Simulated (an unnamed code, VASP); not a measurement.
**CoO in VASP and in the unnamed code**

```
CELL_PARAMETERS angstrom
1.54534 0.89220 2.22954
-1.54534 0.89220 2.22954
0.00000 -1.78441 2.22954
ATOMIC_POSITIONS crystal
Co 0.00000 0.00000 0.00000
O 0.50000 0.50000 0.50000
```

Change from the starting cell: strain +0.000 along x and y, -0.030 along z, atoms carried along.

Alike in both runs: task single point; functional PBE; k mesh 24 × 24 × 24; occupations gaussian, width 0.15 eV; collinear spin.

|  | VASP | unnamed code |
| --- | --- | --- |
| version | VASP 6.6.1 | unnamed code |
| potentials or method | VASP PAW PBE potentials, release 64 (Co, O) | scalar-relativistic, plane waves, PAW |
| plane-wave cutoff (eV) | 520 | 420 |
| valence electrons in the cell | 15 | 23 |

|  | VASP | unnamed code | unnamed code less VASP |
| --- | --- | --- | --- |
| gap on the k mesh at the Fermi level (eV) | none | none | - |
| pressure (GPa) | 3.8 | 4.5 | +0.71 |
| traceless stress, the component that is largest in VASP (GPa) | 1.21 | 0.97 | -0.239 |
| net moment per atom (μB) | 1.36 | 1.39 | +0.021 |
| size of the moment on the site where the two differ most (μB) | 2.42 | 2.37 | -0.053 |

Site moments also hang on the region over which each program counts them. A gap of «none» marks a metal or a gap that the smearing closes. VASP's potentials hold 15 valence electrons a cell and the unnamed code's 23, so a difference there can come from the potentials and not from the codes.

How long it took:

- unnamed code: 39 s of wall time on 2 threads of an Arm Neoverse V2, started by `dft run input.yaml --threads 2 --pin off --max-ram 5120MiB --backend cpu --events-out ev --progress --plain --runs-dir out`.

Each time is that of a single run on a host shared with other jobs, which can slow it. A time includes anything else that the run computed. The unnamed code was a development build. These times show the scale of the cost.
